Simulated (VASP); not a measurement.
# IrBr2F (P6/mmm) in VASP: single point with PBE

Aim: the single point of IrBr2F with PBE.

All numbers are computed with VASP 6.6.1; they aren't measurements. Logs are shortened: lines on timing, memory, paths and dates and some standing lists are left out, and cuts for length are marked.

## (1) The cell of the first run

The structure is hexagonal, space group P6/mmm (No. 191). Conventional cell: a = 5.386 Å, b = 5.386 Å, c = 3.920 Å, α = 90.00°, β = 90.00°, γ = 120.00°. Ir (site symmetry 6/mmm) has 2 F at 1.96 Å within 2.6 Å. Br (site symmetry -6m2) has 3 F at 3.11 Å and 5 Br at 3.11 to 3.92 Å and 6 Ir at 3.68 Å within 4.1 Å. Within 2.6 Å of F (site symmetry 6/mmm) lie 2 Ir at 1.96 Å.

The cell was generated, and may not be a known phase.

## (2) Single point, PBE, collinear spin

File INCAR:

```
PREC = Accurate ; ENCUT = 600
EDIFF = 1E-6 ; ISMEAR = 0
SIGMA = 0.15 ; LREAL = False
LASPH = True ; NELM = 200
ALGO = Normal ; ISIF = 2
LWAVE = False ; LCHARG = False
ISPIN = 2 ; MAGMOM = 1 0 0 0
LORBIT = 11 ; LMAXMIX = 4
GGA = PE ; NBANDS = 27
GGA_COMPAT = False
```

File KPOINTS:

```
Automatic mesh
0
Gamma
  4 4 3
```

File POSCAR:

```
IrBr2F
1.0
    5.3862652121      0.0000000034      0.0000000000
   -2.6931326089      4.6646425035      0.0000000000
    0.0000000000      0.0000000000      3.9203277143
Ir Br F
1 2 1
Direct
    0.0000000000      0.0000000000      0.0000000000
    0.3333333333      0.6666666667      0.5000000000
    0.6666666667      0.3333333333      0.5000000000
    0.0000000000      0.0000000000      0.5000000000
```

Potentials or basis: VASP PAW PBE potentials, release 64 (Ir, Br, F).

Started as:

```bash
$ cat potpaw_PBE.64/Ir/POTCAR potpaw_PBE.64/Br/POTCAR potpaw_PBE.64/F/POTCAR > POTCAR
$ mpirun -np 1 vasp_std > vasp.out
```

OUTCAR:

```text
PREC = Accurate
   ENCUT = 600
   EDIFF = 1E-6
   ISMEAR = 0
   LREAL = False
   LASPH = True
   NELM = 200
   ISIF = 2
   ISPIN = 2
   LORBIT = 11
   GGA = PE

 ion  position               nearest neighbor table
   1  0.000  0.000  0.000-   4 1.96   4 1.96
   2  0.333  0.667  0.500-
   3  0.667  0.333  0.500-
   4  0.000  0.000  0.500-   1 1.96   1 1.96

  LATTYP: Found a hexagonal cell.
 ALAT       =     5.3862652121
 C/A-ratio  =     0.7278378542

  Lattice vectors:

 A1 = (   5.3862652121,   0.0000000034,   0.0000000000)
 A2 = (  -2.6931326089,   4.6646425035,   0.0000000000)
 A3 = (   0.0000000000,   0.0000000000,   3.9203277143)

Analysis of symmetry for initial positions (statically):
=====================================================================
 Subroutine PRICEL returns:
 Original cell was already a primitive cell.

 Routine SETGRP: Setting up the symmetry group for a
 hexagonal supercell.

 Subroutine GETGRP returns: Found 24 space group operations
 (whereof 24 operations were pure point group operations)
 out of a pool of 24 trial point group operations.

The static configuration has the point symmetry D_6h.

Analysis of symmetry for dynamics (positions and initial velocities):
=====================================================================
 Subroutine PRICEL returns:
 Original cell was already a primitive cell.

 Routine SETGRP: Setting up the symmetry group for a
 hexagonal supercell.

 Subroutine GETGRP returns: Found 24 space group operations
 (whereof 24 operations were pure point group operations)
 out of a pool of 24 trial point group operations.

The dynamic configuration has the point symmetry D_6h.

Analysis of structural, dynamic, and magnetic symmetry:
=====================================================================
 Subroutine PRICEL returns:
 Original cell was already a primitive cell.

 Routine SETGRP: Setting up the symmetry group for a
 hexagonal supercell.

 Subroutine GETGRP returns: Found 24 space group operations
 (whereof 24 operations were pure point group operations)
 out of a pool of 24 trial point group operations.

The overall configuration has the point symmetry D_6h.

 Subroutine INISYM returns: Found 24 space group operations
 (whereof 24 operations are pure point group operations),
 and found     1 'primitive' translations

----------------------------------------------------------------------------------------

                                     Primitive cell

  volume of cell :      98.4982

  direct lattice vectors                    reciprocal lattice vectors
     5.386265212  0.000000003  0.000000000     0.185657401  0.107189351  0.000000000
    -2.693132609  4.664642503  0.000000000    -0.000000000  0.214378701  0.000000000
     0.000000000  0.000000000  3.920327714     0.000000000  0.000000000  0.255080716

  length of vectors
     5.386265212  5.386265212  3.920327714     0.214378701  0.214378701  0.255080716

  position of ions in fractional coordinates (direct lattice)
     0.000000000  0.000000000  0.000000000
     0.333333333  0.666666667  0.500000000
     0.666666667  0.333333333  0.500000000
     0.000000000  0.000000000  0.500000000

  ion indices of the primitive-cell ions
   primitive index   ion index
                 1           1
                 2           2
                 3           3
                 4           4

----------------------------------------------------------------------------------------

 KPOINTS: Automatic mesh

Automatic generation of k-mesh.
 Grid dimensions read from file:
 generate k-points for:    4    4    3

 Generating k-lattice:

  Cartesian coordinates                     Fractional coordinates (reciprocal lattice)
     0.046414350  0.026797338  0.000000000     0.250000000 -0.000000000  0.000000000
    -0.000000000  0.053594675  0.000000000     0.000000000  0.250000000  0.000000000
     0.000000000  0.000000000  0.085026905     0.000000000  0.000000000  0.333333333

  Length of vectors
     0.053594675  0.053594675  0.085026905

  Shift w.r.t. Gamma in fractional coordinates (k-lattice)
     0.000000000  0.000000000  0.000000000

 Subroutine IBZKPT returns following result:
 ===========================================

 Found      8 irreducible k-points:

 Following reciprocal coordinates:
            Coordinates               Weight
  0.000000  0.000000  0.000000      1.000000
  0.250000  0.000000  0.000000      6.000000
  0.500000  0.000000  0.000000      3.000000
  0.250000  0.250000  0.000000      6.000000
  0.000000  0.000000  0.333333      2.000000
  0.250000  0.000000  0.333333     12.000000
  0.500000  0.000000  0.333333      6.000000
  0.250000  0.250000  0.333333     12.000000
   k-points           NKPTS =      8   k-points in BZ     NKDIM =      8   number of bands    NBANDS=     27
   number of dos      NEDOS =    301   number of ions     NIONS =      4
   total plane-waves  NPLWV =  73728
   dimension x,y,z NGX =    48 NGY =   48 NGZ =   32
   dimension x,y,z NGXF=    96 NGYF=   96 NGZF=   64
   ions per type =               1   2   1
   NGX,Y,Z   is equivalent  to a cutoff of  14.82, 14.82, 13.57 a.u.
   NGXF,Y,Z  is equivalent  to a cutoff of  29.63, 29.63, 27.14 a.u.
 SYSTEM =  unknown system
   PREC   = accura    normal or accurate (medium, high low for compatibility)
   ISTART =      0    job   : 0-new  1-cont  2-samecut
   ICHARG =      2    charge: 1-file 2-atom 10-const
   ISPIN  =      2    spin polarized calculation?
   LNONCOLLINEAR =      F non collinear calculations
   LSORBIT =      F    spin-orbit coupling
   LASPH  =      T    aspherical Exc in radial PAW
   ENCUT  =  600.0 eV  44.10 Ry    6.64 a.u.  10.76 10.76  7.83*2*pi/ulx,y,z
   NELM   =    200;   NELMIN=  2; NELMDL= -5     # of ELM steps
   EDIFF  = 0.1E-05   stopping-criterion for ELM
   LREAL  =      F    real-space projection
[... 7 lines left out ...]
   TEBEG  =    0.0;   TEEND  =   0.0 temperature during run
   PSTRESS=    0.0 pullay stress
   NELECT =      30.0000    total number of electrons
   NUPDOWN=      -1.0000    fix difference up-down
   EMIN   =  10.00;   EMAX   =-10.00  energy-range for DOS
   EFERMI =   0.00;   METHOD = LEGACY
   ISMEAR =     0;   SIGMA  =   0.15  broadening in eV -4-tet -1-fermi 0-gaus
   EFERMI_NEDOS =   21; number of points for ismear=-14 and -15
   IALGO  =     38    algorithm
   IMIX   =      4    mixing-type and parameters
     AMIX     =   0.40;   BMIX     =  1.00
     AMIX_MAG =   1.60;   BMIX_MAG =  1.00
  volume/ion in A,a.u.               =      24.62       166.17
  Fermi-wavevector in a.u.,A,eV,Ry     =   1.101469  2.081475 16.507061  1.213235
  Thomas-Fermi vector in A             =   2.237897
   LORBIT       =     11    0 simple, 1 ext, 2 COOP (PROOUT), +10 PAW based schemes
   GGA     = PE    functional components
   LHFCALC =     F    Hartree Fock is set to
   AEXX    =    0.0000 exact exchange contribution
   IVDW    =     0    specifies the selected vdW correction
   LEPSILON=     F    determine dielectric tensor
   LRPA    =     F    only Hartree local field effects (RPA)
 spin polarized calculation
 Gauss-broadening in eV      SIGMA  =   0.15
  energy-cutoff  :      600.00
  volume of cell :       98.50
 maximum number of plane-waves:      3296
 NGX is ok and might be reduce to    48

 number of electron      29.9999992 magnetization       2.8657141

 Free energy of the ion-electron system (eV)
  ---------------------------------------------------
  ext. energy  EPLUGINS =         0.00000000
  ---------------------------------------------------
  free energy    TOTEN  =       -10.96094621 eV

  energy without entropy =      -10.89389056  energy(sigma->0) =      -10.92741838

 E-fermi :   1.2118     XC(G=0):  -9.0488

 val. band max:        1.1358528546   @ k =   0.2500   0.2500   0.3333
 cond. band min:       1.2230519087   @ k =   0.0000   0.0000   0.0000
 fundamental gap:      0.0871990540
 Fermi energy:         1.2117696139

 spin component 1

 k-point     1 :       0.0000    0.0000    0.0000
  band No.  band energies     occupation
      1     -24.2790      1.00000
      2     -13.4436      1.00000
      3     -12.1404      1.00000
      4      -6.1338      1.00000
      5      -5.0453      1.00000
      6      -5.0453      1.00000
[... 19 lines left out ...]
     26      13.4268      0.00000
     27      13.4269      0.00000
[... 181 lines left out ...]
 k-point     8 :       0.2500    0.2500    0.3333
  band No.  band energies     occupation
      1     -23.9400      1.00000
      2     -12.9764      1.00000
      3     -12.5459      1.00000
      4      -8.4194      1.00000
      5      -5.6666      1.00000
      6      -5.5741      1.00000
[... 19 lines left out ...]
     26      13.6635      0.00000
     27      13.9738      0.00000
 Fermi energy:         1.2117696139

 spin component 2

 k-point     1 :       0.0000    0.0000    0.0000
  band No.  band energies     occupation
      1     -23.9642      1.00000
      2     -13.2599      1.00000
      3     -11.9470      1.00000
      4      -5.9841      1.00000
      5      -4.6798      1.00000
      6      -4.6798      1.00000
[... 19 lines left out ...]
     26      13.5900      0.00000
     27      13.5900      0.00000
[... 181 lines left out ...]
 k-point     8 :       0.2500    0.2500    0.3333
  band No.  band energies     occupation
      1     -23.6326      1.00000
      2     -12.7893      1.00000
      3     -12.3556      1.00000
      4      -8.0655      1.00000
      5      -5.1760      1.00000
      6      -5.0769      1.00000
[... 19 lines left out ...]
     26      13.8603      0.00000
     27      14.1535      0.00000

------------------------ aborting loop because EDIFF is reached ----------------------------------------

  FORCE on cell =-STRESS in cart. coord.  units (eV):
  Direction    XX          YY          ZZ          XY          YZ          ZX
  --------------------------------------------------------------------------------------
  -------------------------------------------------------------------------------------
  Total        0.0906581      0.0906581      0.0743487      0.0000000      0.0000000      0.0000000
  in kB        1.4746485      1.4746485      1.2093601      0.0000000      0.0000000      0.0000000
  external PRESSURE =       1.3862190 kB  Pullay stress =       0.0000000 kB

 VOLUME and BASIS-vectors are now :
 -----------------------------------------------------------------------------
  energy-cutoff  :      600.00
  volume of cell :       98.50
      direct lattice vectors                 reciprocal lattice vectors
     5.386265212  0.000000003  0.000000000     0.185657401  0.107189351  0.000000000
    -2.693132609  4.664642503  0.000000000    -0.000000000  0.214378701  0.000000000
     0.000000000  0.000000000  3.920327714     0.000000000  0.000000000  0.255080716

 POSITION                                       TOTAL-FORCE (eV/Angst)
 -----------------------------------------------------------------------------------
      0.00000      0.00000      0.00000        -0.000000     -0.000000      0.000000
     -0.00000      3.10976      1.96016        -0.000000      0.000000     -0.000000
      2.69313      1.55488      1.96016         0.000000     -0.000000      0.000000
      0.00000      0.00000      1.96016         0.000000     -0.000000      0.000000
 -----------------------------------------------------------------------------------
    total drift:                                0.000000      0.000000     -0.000000

  FREE ENERGIE OF THE ION-ELECTRON SYSTEM (eV)
  ---------------------------------------------------
  free  energy   TOTEN  =       -10.9609462054 eV

  energy  without entropy=      -10.8938905638  energy(sigma->0) =      -10.92741838

 total charge

# of ion       s       p       d       tot
------------------------------------------
    1        0.462   0.251   6.824   7.537
    2        1.639   3.063   0.013   4.716
    3        1.639   3.063   0.013   4.716
    4        1.734   4.344   0.000   6.078
--------------------------------------------------
tot          5.475  10.721   6.850  23.046

 magnetization (x)

# of ion       s       p       d       tot
------------------------------------------
    1        0.141   0.010   1.968   2.118
    2        0.007   0.166   0.001   0.173
    3        0.007   0.166   0.001   0.173
    4        0.006   0.154   0.000   0.160
--------------------------------------------------
tot          0.160   0.495   1.969   2.624
```

Run time: 64 s. Hardware: 1 thread of Intel Xeon 8481C, shared host; peak memory 0.33 GiB.

What came out:

```yaml
Free_energy: -10.9609 eV
Pressure: 0.1 GPa
Net_moment: 2.87 μB per cell
Site_moments: Ir +2.12; Br +0.17; F +0.16 μB
Valence_electrons_inside_the_program's_atomic_spheres: Ir 7.54; Br 4.72; F 6.08
```

Caveat: the k points lie up to 0.53 Å⁻¹ apart; spin-orbit coupling is left out, which moves the levels of the heavy elements.
